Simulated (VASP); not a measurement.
# GaN (P6_3/mmc) in VASP: single point with HSE06

Aim: the single point of GaN with HSE06.

Program: VASP 6.6.1. These are calculated values, not measurements. Logs are shortened: lines on timing, memory, paths and dates and some standing lists are left out, and cuts for length are marked.

## (1) The cell of the first run

Symmetry: P6_3/mmc, No. 194, hexagonal system. The conventional cell has a = 2.967 Å, b = 2.967 Å, c = 5.033 Å, α = 90.00°, β = 90.00°, γ = 120.00°. Within 2.8 Å of Ga (site symmetry -3m) lie 6 N at 2.13 Å and 2 Ga at 2.52 Å. N (site symmetry -6m2) has 6 Ga at 2.13 Å within 2.8 Å.

## (2) Single point, HSE06

POSCAR

```
GaN
1.0
    2.9672035363      0.0000000000      0.0000000000
   -1.4836017681      2.5696736406      0.0000000000
    0.0000000000      0.0000000000      5.0329255193
Ga N
2 2
Direct
    0.0000000000      0.0000000000      0.0000000000
    0.0000000000      0.0000000000      0.5000000000
    0.3333333333      0.6666666667      0.2500000000
    0.6666666667      0.3333333333      0.7500000000
```

INCAR.step1

```
SYSTEM = GaN
ALGO = Normal
EDIFF = 1E-5
ENCUT = 520
GGA = PE
ISIF = 2
ISMEAR = 0
KPAR = 2
LASPH = .True.
LCHARG = .False.
LREAL = .False.
LWAVE = .True.
NBANDS = 26
NELM = 100
PREC = Accurate
SIGMA = 0.01
```

INCAR.step2

```
SYSTEM = GaN
ALGO = Normal
EDIFF = 1E-7
ENCUT = 520
GGA = PE
HFSCREEN = 0.2079
ISIF = 2
ISMEAR = 0
ISTART = 1
KPAR = 2
LASPH = .True.
LCHARG = .False.
LHFCALC = .True.
LREAL = .False.
LWAVE = .False.
NBANDS = 26
NELM = 100
PREC = Accurate
PRECFOCK = Normal
SIGMA = 0.01
```

KPOINTS

```
k-points
0
Gamma
  6 6 4
  0 0 0
```

Potentials or basis: VASP PAW PBE potentials, release 64 (Ga_d, N).

Launch:

```console
$ cat potpaw_PBE.64/Ga_d/POTCAR potpaw_PBE.64/N/POTCAR > POTCAR
$ cp INCAR.step1 INCAR
$ mpirun -np 2 vasp_std > vasp.out
$ cp INCAR.step2 INCAR
$ mpirun -np 2 vasp_std > vasp.out
```

OUTCAR:

```text
SYSTEM = GaN
   EDIFF = 1E-7
   ENCUT = 520
   GGA = PE
   HFSCREEN = 0.2079
   ISIF = 2
   ISMEAR = 0
   ISTART = 1
   LASPH = .True.
   LHFCALC = .True.
   LREAL = .False.
   NELM = 100
   PREC = Accurate
   PRECFOCK = Normal

 ion  position               nearest neighbor table
   1  0.000  0.000  0.000-   3 2.13   4 2.13   3 2.13   4 2.13   4 2.13   3 2.13   2 2.52   2 2.52

   2  0.000  0.000  0.500-   3 2.13   4 2.13   3 2.13   4 2.13   4 2.13   3 2.13   1 2.52   1 2.52

   3  0.333  0.667  0.250-   1 2.13   2 2.13   1 2.13   2 2.13   1 2.13   2 2.13
   4  0.667  0.333  0.750-   1 2.13   2 2.13   1 2.13   2 2.13   1 2.13   2 2.13

  LATTYP: Found a hexagonal cell.
 ALAT       =     2.9672035363
 C/A-ratio  =     1.6961847941

  Lattice vectors:

 A1 = (   2.9672035363,   0.0000000000,   0.0000000000)
 A2 = (  -1.4836017681,   2.5696736406,   0.0000000000)
 A3 = (   0.0000000000,   0.0000000000,   5.0329255193)

Analysis of symmetry for initial positions (statically):
=====================================================================
 Subroutine PRICEL returns:
 Original cell was already a primitive cell.

 Routine SETGRP: Setting up the symmetry group for a
 hexagonal supercell.

 Subroutine GETGRP returns: Found 24 space group operations
 (whereof 12 operations were pure point group operations)
 out of a pool of 24 trial point group operations.

The static configuration has the point symmetry D_3d.
 The point group associated with its full space group is D_6h.

Analysis of symmetry for dynamics (positions and initial velocities):
=====================================================================
 Subroutine PRICEL returns:
 Original cell was already a primitive cell.

 Routine SETGRP: Setting up the symmetry group for a
 hexagonal supercell.

 Subroutine GETGRP returns: Found 24 space group operations
 (whereof 12 operations were pure point group operations)
 out of a pool of 24 trial point group operations.

The dynamic configuration has the point symmetry D_3d.
 The point group associated with its full space group is D_6h.

 Subroutine INISYM returns: Found 24 space group operations
 (whereof 12 operations are pure point group operations),
 and found     1 'primitive' translations

----------------------------------------------------------------------------------------

                                     Primitive cell

  volume of cell :      38.3748

  direct lattice vectors                    reciprocal lattice vectors
     2.967203536  0.000000000  0.000000000     0.337017663  0.194577238  0.000000000
    -1.483601768  2.569673641  0.000000000     0.000000000  0.389154476  0.000000000
     0.000000000  0.000000000  5.032925519     0.000000000  0.000000000  0.198691595

  length of vectors
     2.967203536  2.967203536  5.032925519     0.389154476  0.389154476  0.198691595

  position of ions in fractional coordinates (direct lattice)
     0.000000000  0.000000000  0.000000000
     0.000000000  0.000000000  0.500000000
     0.333333333  0.666666667  0.250000000
     0.666666667  0.333333333  0.750000000

  ion indices of the primitive-cell ions
   primitive index   ion index
                 1           1
                 2           2
                 3           3
                 4           4

----------------------------------------------------------------------------------------

 KPOINTS: k-points

Automatic generation of k-mesh.
 Grid dimensions read from file:
 generate k-points for:    6    6    4

 Generating k-lattice:

  Cartesian coordinates                     Fractional coordinates (reciprocal lattice)
     0.056169610  0.032429540  0.000000000     0.166666667 -0.000000000  0.000000000
     0.000000000  0.064859079  0.000000000     0.000000000  0.166666667  0.000000000
     0.000000000  0.000000000  0.049672899     0.000000000  0.000000000  0.250000000

  Length of vectors
     0.064859079  0.064859079  0.049672899

  Shift w.r.t. Gamma in fractional coordinates (k-lattice)
     0.000000000  0.000000000  0.000000000

 Subroutine IBZKPT returns following result:
 ===========================================

 Found     21 irreducible k-points:

 Following reciprocal coordinates:
            Coordinates               Weight
  0.000000  0.000000  0.000000      1.000000
  0.166667  0.000000  0.000000      6.000000
  0.333333 -0.000000  0.000000      6.000000
  0.500000  0.000000  0.000000      3.000000
  0.166667  0.166667  0.000000      6.000000
  0.333333  0.166667  0.000000     12.000000
[... 13 lines left out ...]
  0.333333  0.166667  0.500000     12.000000
  0.333333  0.333333  0.500000      2.000000
   k-points           NKPTS =     21   k-points in BZ     NKDIM =    144   number of bands    NBANDS=     26
   number of dos      NEDOS =    301   number of ions     NIONS =      4
   total plane-waves  NPLWV =  23040
   dimension x,y,z NGX =    24 NGY =   24 NGZ =   40
   dimension x,y,z NGXF=    48 NGYF=   48 NGZF=   80
   ions per type =               2   2
   NGX,Y,Z   is equivalent  to a cutoff of  13.45, 13.45, 13.21 a.u.
   NGXF,Y,Z  is equivalent  to a cutoff of  26.89, 26.89, 26.43 a.u.
 SYSTEM =  GaN
   PREC   = accura    normal or accurate (medium, high low for compatibility)
   ISTART =      1    job   : 0-new  1-cont  2-samecut
   ICHARG =      0    charge: 1-file 2-atom 10-const
   ISPIN  =      1    spin polarized calculation?
   LNONCOLLINEAR =      F non collinear calculations
   LSORBIT =      F    spin-orbit coupling
   LASPH  =      T    aspherical Exc in radial PAW
   ENCUT  =  520.0 eV  38.22 Ry    6.18 a.u.   5.52  5.52  9.36*2*pi/ulx,y,z
   NELM   =    100;   NELMIN=  2; NELMDL=  0     # of ELM steps
   EDIFF  = 0.1E-06   stopping-criterion for ELM
   LREAL  =      F    real-space projection
   EDIFFG = 0.1E-05   stopping-criterion for IOM
   NSW    =      0    number of steps for IOM
   IBRION =     -1    ionic relax: 0-MD 1-quasi-New 2-CG
   NFREE  =      0    steps in history (QN), initial steepest desc. (CG)
   ISIF   =      2    stress and relaxation
   ISYM   =      3    0-nonsym 1-usesym 2-fastsym
   POTIM  = 0.5000    time-step for ionic-motion
   TEBEG  =    0.0;   TEEND  =   0.0 temperature during run
   PSTRESS=    0.0 pullay stress
   NELECT =      36.0000    total number of electrons
   NUPDOWN=      -1.0000    fix difference up-down
   EMIN   =  10.00;   EMAX   =-10.00  energy-range for DOS
   EFERMI =   0.00;   METHOD = LEGACY
   ISMEAR =     0;   SIGMA  =   0.01  broadening in eV -4-tet -1-fermi 0-gaus
   EFERMI_NEDOS =   21; number of points for ismear=-14 and -15
   IALGO  =     38    algorithm
   IMIX   =      1    mixing-type and parameters
     AMIX     =   0.40;   BMIX     =  1.00
     AMIX_MAG =   1.60;   BMIX_MAG =  1.00
  volume/ion in A,a.u.               =       9.59        64.74
  Fermi-wavevector in a.u.,A,eV,Ry     =   1.602607  3.028488 34.944516  2.568349
  Thomas-Fermi vector in A             =   2.699401
   LORBIT       =      0    0 simple, 1 ext, 2 COOP (PROOUT), +10 PAW based schemes
   GGA     = PE    functional components
   LHFCALC =     T    Hartree Fock is set to
   PRECFOCK=normal    Normal, Fast or Accurate (Low or Medium for compatibility)
   ENCUT4O =  -1.0   cutoff for four orbital integrals eV
   NKREDX  =     1    reduce k-point grid by
   NKREDY  =     1    reduce k-point grid by
   NKREDZ  =     1    reduce k-point grid by
   AEXX    =    0.2500 exact exchange contribution
   HFSCREEN=    0.2079 screening length (either q_TF or 0.3 A-1)
   HFSCREENC=   0.2079 screening length for correlation (either q_TF or 0.3 A-1)
   ENCUTFOCK=  -1.0 apply spherical cutoff to Coloumb kernel
   IVDW    =     0    specifies the selected vdW correction
   LEPSILON=     F    determine dielectric tensor
   LRPA    =     F    only Hartree local field effects (RPA)
 non-spin polarized calculation
 Gauss-broadening in eV      SIGMA  =   0.01
  energy-cutoff  :      520.00
  volume of cell :       38.37
 maximum number of plane-waves:      1051
 NGX is ok and might be reduce to    24

 number of electron      36.0000036 magnetization

 Free energy of the ion-electron system (eV)
  ---------------------------------------------------
  ext. energy  EPLUGINS =         0.00000000
  ---------------------------------------------------
  free energy    TOTEN  =       -26.97232291 eV

  energy without entropy =      -26.97232291  energy(sigma->0) =      -26.97232291

 E-fermi :   7.1446     XC(G=0): -10.5507

 val. band max:        7.0375932579   @ k =   0.1667   0.0000   0.0000
 cond. band min:       9.6986665988   @ k =   0.3333   0.3333   0.0000
 fundamental gap:      2.6610733409
 Fermi energy:         7.1446380238

 k-point     1 :       0.0000    0.0000    0.0000
  band No.  band energies     occupation
      1     -11.9046      2.00000
      2      -9.8537      2.00000
      3      -9.6649      2.00000
      4      -9.6649      2.00000
      5      -9.4515      2.00000
      6      -9.4515      2.00000
[... 18 lines left out ...]
     25      22.5606      0.00000
     26      22.5607      0.00000

 k-point     2 :       0.1667    0.0000    0.0000
  band No.  band energies     occupation
      1     -11.4151      2.00000
      2     -10.2101      2.00000
      3      -9.8192      2.00000
      4      -9.6541      2.00000
      5      -9.4894      2.00000
      6      -9.4793      2.00000
[... 18 lines left out ...]
     25      20.2765      0.00000
     26      20.3815      0.00000

 k-point     3 :       0.3333   -0.0000    0.0000
  band No.  band energies     occupation
      1     -10.8445      2.00000
      2     -10.0649      2.00000
      3      -9.6876      2.00000
      4      -9.6720      2.00000
      5      -9.5844      2.00000
      6      -9.4253      2.00000
[... 485 lines left out ...]
 k-point    20 :       0.3333    0.1667    0.5000
  band No.  band energies     occupation
      1     -10.4640      2.00000
      2     -10.4640      2.00000
      3      -9.5465      2.00000
      4      -9.5465      2.00000
      5      -9.4872      2.00000
      6      -9.4872      2.00000
[... 18 lines left out ...]
     25      20.4738      0.00000
     26      20.4738      0.00000

 k-point    21 :       0.3333    0.3333    0.5000
  band No.  band energies     occupation
      1     -10.4339      2.00000
      2     -10.4339      2.00000
      3      -9.6065      2.00000
      4      -9.6065      2.00000
      5      -9.4166      2.00000
      6      -9.4166      2.00000
[... 18 lines left out ...]
     25      20.1142      0.00000
     26      20.1142      0.00000

------------------------ aborting loop because EDIFF is reached ----------------------------------------

  FORCE on cell =-STRESS in cart. coord.  units (eV):
  Direction    XX          YY          ZZ          XY          YZ          ZX
  --------------------------------------------------------------------------------------
  -------------------------------------------------------------------------------------
  Total       -0.2452656     -0.2452656      0.1294508     -0.0000000      0.0000000      0.0000000
  in kB      -10.2400349    -10.2400349      5.4046734     -0.0000000      0.0000000      0.0000000
  external PRESSURE =      -5.0251321 kB  Pullay stress =       0.0000000 kB

 VOLUME and BASIS-vectors are now :
 -----------------------------------------------------------------------------
  energy-cutoff  :      520.00
  volume of cell :       38.37
      direct lattice vectors                 reciprocal lattice vectors
     2.967203536  0.000000000  0.000000000     0.337017663  0.194577238  0.000000000
    -1.483601768  2.569673641  0.000000000     0.000000000  0.389154476  0.000000000
     0.000000000  0.000000000  5.032925519     0.000000000  0.000000000  0.198691595

 POSITION                                       TOTAL-FORCE (eV/Angst)
 -----------------------------------------------------------------------------------
      0.00000      0.00000      0.00000         0.000000      0.000000     -0.000000
      0.00000      0.00000      2.51646        -0.000000      0.000000     -0.000000
     -0.00000      1.71312      1.25823        -0.000000      0.000000     -0.000000
      1.48360      0.85656      3.77469         0.000000      0.000000      0.000000
 -----------------------------------------------------------------------------------
    total drift:                                0.000006      0.000007      0.000035

  FREE ENERGIE OF THE ION-ELECTRON SYSTEM (eV)
  ---------------------------------------------------
  free  energy   TOTEN  =       -26.9723229079 eV

  energy  without entropy=      -26.9723229079  energy(sigma->0) =      -26.97232291
```

It took 47 min on 2 MPI ranks of Intel Xeon 6975P-C (Granite Rapids), shared host; peak memory 0.28 GiB.

What came out:

| Quantity | Value |
| --- | --- |
| Free energy | -26.9723 eV |
| Pressure | -0.5 GPa |
| Band gap on the k mesh | 2.66 eV (least direct gap 3.07 eV) |

Caveat: the PAW data sets were made with another functional, which shifts forces and pressure a little. A k mesh can miss the band edges.
